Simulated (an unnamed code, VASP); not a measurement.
Pt: VASP beside the unnamed code

Contents of INCAR:

```
ALGO = Fast
EDIFF = 1E-7
ENCUT = 520
GGA = CA
ISIF = 2
ISMEAR = 0
LASPH = True
LCHARG = True
LELF = True
LREAL = False
LVHAR = True
LWAVE = False
NBANDS = 17
NELM = 100
PREC = Accurate
SIGMA = 0.15
```

Contents of KPOINTS:

```
k-points
0
Gamma
  18 18 10
```

Contents of POSCAR:

```
Pt
1.0
    2.7081940711      0.0000000000      0.0000000000
   -1.3540970355      2.3453648639      0.0000000000
    0.0000000000      0.0000000000      4.6773974959
Pt
2
Direct
    0.5833782898      0.2723620098      0.7500000000
    0.4166217102      0.7276379902      0.2500000000
```

Input for the unnamed code:

```yaml
crystal:
  lattice:
    - [2.7081940711, 0.0, 0.0]
    - [-1.3540970355, 2.3453648639, 0.0]
    - [0.0, 0.0, 4.6773974959]
  atoms:
    - { symbol: Pt, position: [0.5833782898, 0.2723620098, 0.75] }
    - { symbol: Pt, position: [0.4166217102, 0.7276379902, 0.25] }
basis:
  ecutwfc: 420
kpoints:
  mp_grid: { grid: [18, 18, 10] }
hamiltonian:
  xc: lda
scf:
  occupations: { method: gaussian, width: 0.15 }
output:
  forces: true
  stress: true
  eigenvalues: true
```

Change from the starting cell: mode 1 frozen in at -0.143 Å and mode 2 at -0.143 Å (largest displacements).

Alike in both runs: task single point; functional LDA; k mesh 18 × 18 × 10; occupations gaussian, width 0.15 eV; no spin polarisation.

```csv
,VASP,unnamed code
version,VASP 6.6.1,unnamed code
potentials or method,"VASP PAW LDA potentials, release 64 (Pt)","scalar-relativistic, plane waves, PAW"
plane-wave cutoff (eV),520,420
valence electrons in the cell,20,36
```

|  | VASP | unnamed code | unnamed code less VASP |
| --- | --- | --- | --- |
| gap on the k mesh at the Fermi level (eV) | none | none | - |
| pressure (GPa) | 1.8 | 1.0 | -0.74 |
| traceless stress, the component that is largest in VASP (GPa) | 1.51 | 1.75 | +0.239 |
| rms of the force components (eV/Å) | 0.184 | 0.187 | +0.0026 |

LDA's correlation is that of Perdew and Zunger in VASP and of Perdew and Wang (1992) in the unnamed code. Atom by atom the forces differ by 0.007 eV/Å (rms over components). A gap of «none» marks a metal or a gap that the smearing closes. VASP's potentials hold 20 valence electrons a cell and the unnamed code's 36, so a difference there can come from the potentials and not from the codes.

Neither program's run includes spin-orbit coupling.

Cost of the runs:

|  | VASP | unnamed code |
| --- | --- | --- |
| wall time | not given | 20 s |
| run on | 1 core | 1 thread |
| processor | AMD EPYC 9R45 (Zen 5) | AMD EPYC 7R43 (Zen 3) |
| launch command | `mpirun -np 1 vasp_std > vasp.out` | `dft run input.yaml --threads 1 --pin off --max-ram 2048MiB --backend cpu --events-out ev --progress --plain --runs-dir out` |

Each run was timed once on a shared host, so it is rough. A run may also have computed things that aren't shown. The unnamed code was a development build.
